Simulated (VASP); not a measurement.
Set up this calculation in VASP 6.6.1, as the native input.

| Property | Result |
| --- | --- |
| Task | single point |
| Functional | PBEsol |
| Potentials or basis | VASP PAW PBE potentials, release 64 (Cs_sv) |
| Cutoff | 520 eV |
| k mesh | 6 × 6 × 4 |
| Occupations | fermi-dirac, width 0.08 eV |
| Spin | no spin polarisation |
| Dipole correction | no |
| Further INCAR settings | ALGO = Normal; EDIFF = 1e-07; NBANDS = 26 |

The structure of Cs lies in POSCAR:

```
Cs
1.0
    4.5665760248      0.0000000000      0.0000000000
   -2.2832880124      3.9547708458      0.0000000000
    0.0000000000      0.0000000000     15.0272866040
Cs
4
Direct
    0.0000000000      0.0000000000      0.0000000000
    0.0000000000      0.0000000000      0.5000000000
    0.3333333333      0.6666666667      0.2500000000
    0.6666666667      0.3333333333      0.7500000000
```

This isn't the form of Cs at room conditions, which is bcc.

One way to write it, as run:

INCAR

```
SYSTEM = Cs
PREC = Accurate
ENCUT = 520
EDIFF = 1E-7
ISMEAR = -1
SIGMA = 0.08
LREAL = .False.
LASPH = .True.
NELM = 80
ALGO = Normal
ISIF = 2
LWAVE = .False.
LCHARG = .False.
GGA = PS
NBANDS = 26
```

KPOINTS

```
Automatic mesh
0
Gamma
  6 6 4
  0 0 0
```

Potentials or basis: VASP PAW PBE potentials, release 64 (Cs_sv).

Run with:

```console
$ cat potpaw_PBE.64/Cs_sv/POTCAR > POTCAR
$ mpirun -np 1 vasp_std > vasp.out
```

Results of the run:

```json
{
  "Pressure": "1.8 GPa",
  "Band gap on the k mesh": "zero (bands 18 and 19 overlap by 1.76 eV)"
}
```

Caveat: the PAW data sets were made with another functional, which shifts forces and pressure a little; spin-orbit coupling is left out, which moves the levels of the heavy elements.

Wall time 55 s on 1 thread of Intel Xeon 8481C, on a shared host, peak memory 0.41 GiB.
